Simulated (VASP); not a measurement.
# Si in VASP: notebook, part 2 of 2

VASP 6.6.1.

## Step 4: Single point, PBE

This run uses another cell than the first one.

File INCAR:

```
PREC     = Accurate       # precision mode
ENCUT    = 400            # plane-wave cutoff, eV
EDIFF    = 1E-6           # SCF threshold, eV
ISMEAR   = -1             # smearing method
SIGMA    = 0.05           # smearing width, eV
LREAL    = F              # projectors in reciprocal space
LASPH    = T              # aspherical terms in the spheres
NELM     = 120            # most SCF steps
ALGO     = Normal         # electronic algorithm
ISIF     = 2              # what is computed and relaxed
LWAVE    = F              # write WAVECAR
LCHARG   = F              # write CHGCAR
LDIPOL   = T            
IDIPOL   = 3            
DIPOL    = 0.5 0.5 0.500
GGA      = PE             # functional
NBANDS   = 8              # bands
GGA_COMPAT= F            
NELMDL   = -8
```

File KPOINTS:

```
Automatic mesh
0
Gamma
  17 17 1
```

File POSCAR:

```
Si
1.0
    2.4066861175      0.0000000000      0.0000000000
    0.0000000000      2.4066861175      0.0000000000
    0.0000000000      0.0000000000     16.0000000000
Si
1
Direct
    0.0000000000      0.0000000000      0.5000000000
```

Potentials or basis: VASP PAW PBE potentials, release 64 (Si).

Launch:

```sh
> cat potpaw_PBE.64/Si/POTCAR > POTCAR
> mpirun -np 1 vasp_std > vasp.out
```

OUTCAR:

```text
PREC = Accurate
   ENCUT = 400
   EDIFF = 1E-6
   ISMEAR = -1
   LREAL = F
   LASPH = T
   NELM = 120
   ISIF = 2
   GGA = PE
   NELMDL = -8

 ion  position               nearest neighbor table
   1  0.000  0.000  0.500-

  LATTYP: Found a simple tetragonal cell.
 ALAT       =     2.4066861175
 C/A-ratio  =     6.6481457152

  Lattice vectors:

 A1 = (   2.4066861175,   0.0000000000,   0.0000000000)
 A2 = (   0.0000000000,   2.4066861175,   0.0000000000)
 A3 = (   0.0000000000,   0.0000000000,  16.0000000000)

Analysis of symmetry for initial positions (statically):
=====================================================================
 Subroutine PRICEL returns:
 Original cell was already a primitive cell.

 Routine SETGRP: Setting up the symmetry group for a
 simple tetragonal supercell.

 Subroutine GETGRP returns: Found 16 space group operations
 (whereof 16 operations were pure point group operations)
 out of a pool of 16 trial point group operations.

The static configuration has the point symmetry D_4h.

Analysis of symmetry for dynamics (positions and initial velocities):
[... 168 lines left out ...]
 k-point     1 :       0.0000    0.0000    0.0000
  band No.  band energies     occupation
      1     -14.0213      2.00000
      2      -5.6400      2.00000
      3       0.6511      0.00000
      4       2.1453      0.00000
      5       2.5112      0.00000
      6       4.4859      0.00000
      7       4.5388      0.00000
      8       6.8997      0.00000
[... 243 lines left out ...]
 k-point    24 :       0.4706    0.1176    0.0000
  band No.  band energies     occupation
      1      -8.3747      2.00000
      2      -6.8422      2.00000
      3      -0.6722      0.00000
      4       2.5100      0.00000
      5       6.3481      0.00000
      6       7.8570      0.00000
      7       8.2203      0.00000
      8       8.6442      0.00000

 [... further k-points ...]

------------------------ aborting loop because EDIFF is reached ----------------------------------------

 vacuum level on the upper side and lower side of the slab       (xc-potential included)        -0.168        -0.168

  FORCE on cell =-STRESS in cart. coord.  units (eV):
  Direction    XX          YY          ZZ          XY          YZ          ZX
  --------------------------------------------------------------------------------------
  -------------------------------------------------------------------------------------
  Total       -0.0546008     -0.0546008     -0.0019787      0.0000000     -0.0000000      0.0000000
  in kB       -0.9439532     -0.9439532     -0.0342080      0.0000000     -0.0000000      0.0000000
  external PRESSURE =      -0.6407048 kB  Pullay stress =       0.0000000 kB

 VOLUME and BASIS-vectors are now :
 -----------------------------------------------------------------------------
  energy-cutoff  :      400.00
  volume of cell :       92.67
      direct lattice vectors                 reciprocal lattice vectors
     2.406686118  0.000000000  0.000000000     0.415509107  0.000000000  0.000000000
     0.000000000  2.406686118  0.000000000     0.000000000  0.415509107  0.000000000
     0.000000000  0.000000000 16.000000000     0.000000000  0.000000000  0.062500000

 POSITION                                       TOTAL-FORCE (eV/Angst)
 -----------------------------------------------------------------------------------
      0.00000      0.00000      8.00000         0.000000      0.000000      0.000000
 -----------------------------------------------------------------------------------
    total drift:                               -0.000000     -0.000000      0.000000

  FREE ENERGIE OF THE ION-ELECTRON SYSTEM (eV)
  ---------------------------------------------------
  free  energy   TOTEN  =        -4.5207354851 eV

  energy  without entropy=       -4.5152037302  energy(sigma->0) =       -4.51796961

 vacuum level on the upper side and lower side of the slab         2.189         2.189
```

It took 18 s on 1 thread of Intel Xeon (Emerald Rapids), shared host; peak memory 0.16 GiB.

Results:

| Property | Result |
| --- | --- |
| Free energy | -4.5207 eV |
| Band gap on the k mesh | zero (bands 2 and 3 overlap by 1.15 eV) |

## Step 5: Single point, PBE

This run uses another cell than the first one.

File INCAR:

```
SYSTEM = Si
PREC     = Accurate       ! precision mode
ENCUT    = 400            ! plane-wave cutoff, eV
EDIFF    = 1E-6           ! SCF threshold, eV
ISMEAR   = -1             ! smearing method
SIGMA    = 0.05           ! smearing width, eV
LREAL    = .FALSE.        ! projectors in reciprocal space
LASPH    = .TRUE.         ! aspherical terms in the spheres
NELM     = 120            ! most SCF steps
ALGO     = Normal         ! electronic algorithm
ISIF     = 2              ! what is computed and relaxed
LWAVE    = .FALSE.        ! write WAVECAR
LCHARG   = .FALSE.        ! write CHGCAR
LDIPOL   = .TRUE.       
IDIPOL   = 3            
DIPOL    = 0.5 0.5 0.500
GGA      = PE             ! functional
EFIELD   = -0.2         
NBANDS   = 8              ! bands
GGA_COMPAT= .FALSE.      
NELMDL   = -8
```

File KPOINTS:

```
regular mesh
0
G
  17 17 1
  0 0 0
```

POSCAR is that of step 4.

Potentials or basis: VASP PAW PBE potentials, release 64 (Si).

Launch:

```sh
> cat potpaw_PBE.64/Si/POTCAR > POTCAR
> mpirun -np 1 vasp_std > vasp.out
```

OUTCAR:

```text
SYSTEM = Si
   PREC = Accurate
   ENCUT = 400
   EDIFF = 1E-6
   ISMEAR = -1
   LREAL = .FALSE.
   LASPH = .TRUE.
   NELM = 120
   ISIF = 2
   GGA = PE
   NELMDL = -8

 ion  position               nearest neighbor table
   1  0.000  0.000  0.500-

  LATTYP: Found a simple tetragonal cell.
 ALAT       =     2.4066861175
 C/A-ratio  =     6.6481457152

  Lattice vectors:

 A1 = (   2.4066861175,   0.0000000000,   0.0000000000)
 A2 = (   0.0000000000,   2.4066861175,   0.0000000000)
 A3 = (   0.0000000000,   0.0000000000,  16.0000000000)

Analysis of symmetry for initial positions (statically):
=====================================================================
 Subroutine PRICEL returns:
 Original cell was already a primitive cell.

 Routine SETGRP: Setting up the symmetry group for a
 simple tetragonal supercell.

 Subroutine GETGRP returns: Found 16 space group operations
 (whereof 16 operations were pure point group operations)
 out of a pool of 16 trial point group operations.

The static configuration has the point symmetry D_4h.

[... 168 lines left out ...]
 k-point     1 :       0.0000    0.0000    0.0000
  band No.  band energies     occupation
      1     -14.0237      2.00000
      2      -5.6426      2.00000
      3       0.5898      0.00000
      4       1.8469      0.00000
      5       2.5858      0.00000
      6       4.4209      0.00000
      7       4.7055      0.00000
      8       6.8972      0.00000
[... 243 lines left out ...]
 k-point    24 :       0.4706    0.1176    0.0000
  band No.  band energies     occupation
      1      -8.3771      2.00000
      2      -6.8446      2.00000
      3      -0.6746      0.00000
      4       2.5071      0.00000
      5       6.3203      0.00000
      6       7.6436      0.00000
      7       8.1292      0.00000
      8       8.6741      0.00000

 [... further k-points ...]

------------------------ aborting loop because EDIFF is reached ----------------------------------------

 vacuum level on the upper side and lower side of the slab       (xc-potential included)         1.210        -1.278

  FORCE on cell =-STRESS in cart. coord.  units (eV):
  Direction    XX          YY          ZZ          XY          YZ          ZX
  --------------------------------------------------------------------------------------
  -------------------------------------------------------------------------------------
  Total       -0.0528861     -0.0528861     -0.0058503      0.0000000      0.0000000      0.0000000
  in kB       -0.9143097     -0.9143097     -0.1011412      0.0000000      0.0000000      0.0000000
  external PRESSURE =      -0.6432535 kB  Pullay stress =       0.0000000 kB

 VOLUME and BASIS-vectors are now :
 -----------------------------------------------------------------------------
  energy-cutoff  :      400.00
  volume of cell :       92.67
      direct lattice vectors                 reciprocal lattice vectors
     2.406686118  0.000000000  0.000000000     0.415509107  0.000000000  0.000000000
     0.000000000  2.406686118  0.000000000     0.000000000  0.415509107  0.000000000
     0.000000000  0.000000000 16.000000000     0.000000000  0.000000000  0.062500000

 POSITION                                       TOTAL-FORCE (eV/Angst)
 -----------------------------------------------------------------------------------
      0.00000      0.00000      8.00000         0.000000     -0.000000     -0.000005
 -----------------------------------------------------------------------------------
    total drift:                               -0.000000     -0.000000     -0.000005

  FREE ENERGIE OF THE ION-ELECTRON SYSTEM (eV)
  ---------------------------------------------------
  free  energy   TOTEN  =        -4.5228001469 eV

  energy  without entropy=       -4.5172677151  energy(sigma->0) =       -4.52003393

 vacuum level on the upper side and lower side of the slab         3.490         1.052
```

stdout:

```text
POSCAR found type information on POSCAR Si
 POSCAR found :  1 types and       1 ions
 scaLAPACK will be used
 LDA part: xc-table for (Slater+PW92), standard interpolation
 POSCAR, INCAR and KPOINTS ok, starting setup
 FFT: planning ... GRIDC
 FFT: planning ... GRID_SOFT
 FFT: planning ... GRID
 WAVECAR not read
 entering main loop
```

It took 15 s on 1 thread of Intel Xeon 8481C, shared host; peak memory 0.16 GiB.

What came out:

| Quantity | Value |
| --- | --- |
| Free energy | -4.5228 eV |
| Band gap on the k mesh | zero (bands 2 and 3 overlap by 1.15 eV) |

## Step 6: Single point, PBE

This run uses another cell than the first one.

File INCAR:

```
SYSTEM = Si
ALGO = Normal ; DIPOL = 0.5 0.5 0.500
EDIFF = 1E-6 ; ENCUT = 400
GGA = PE ; GGA_COMPAT = .False.
IDIPOL = 3 ; ISIF = 2
ISMEAR = -1 ; LASPH = .True.
LCHARG = .True. ; LDIPOL = .True.
LELF = .True. ; LREAL = .False.
LVACPOTAV = .True. ; LVHAR = .True.
LWAVE = .False. ; NBANDS = 8
NELM = 120 ; NELMDL = -8
PREC = Accurate ; SIGMA = 0.05
```

File KPOINTS:

```
k-points
0
Gamma
  17 17 1
  0 0 0
```

POSCAR is that of step 5.

Potentials or basis: VASP PAW PBE potentials, release 64 (Si).

Launch:

```sh
> cat potpaw_PBE.64/Si/POTCAR > POTCAR
> mpirun -np 1 vasp_std > vasp.out
```

Run time: 16 s. Hardware: 1 thread of Intel Xeon 8481C, shared host; peak memory 0.17 GiB.

Results (log left out):

```yaml
Free_energy: -4.5207 eV
Band_gap_on_the_k_mesh: zero (bands 2 and 3 overlap by 1.15 eV)
```

Levels at points of the mesh, in eV from the Fermi level:
| k point | band 1 | band 2 | band 3 | band 4 | band 5 | band 6 | band 7 |
| --- | --- | --- | --- | --- | --- | --- | --- |
| (0.00, 0.00, 0.00) | -11.57 | -3.19 | 3.10 | 4.59 | 4.96 | 6.93 | 6.99 |

## Step 7: The runs side by side

| cell | k mesh | electric field (eV/Å) | gap on the mesh (eV) |
| --- | --- | --- | --- |
| a = 2.334, b = 2.334, c = 16.000 Å, 1 atom | 17 × 17 × 1 | - | none |
| a = 2.407, b = 2.407, c = 23.800 Å, 1 atom | 18 × 18 × 1 | - | none |
| a = 2.407, b = 2.407, c = 16.000 Å, 1 atom | 17 × 17 × 1 | - | none |
| a = 2.407, b = 2.407, c = 16.000 Å, 1 atom | 17 × 17 × 1 | -0.2 eV/Å | none |

Alike in all rows: task single point; level PBE; potentials or basis VASP PAW PBE potentials, release 64 (Si); no spin polarisation; cutoff (eV) 400; smearing fermi-dirac 0.05 eV.

Total energies depend on the potentials used, so only differences within one code and one set of settings carry meaning.
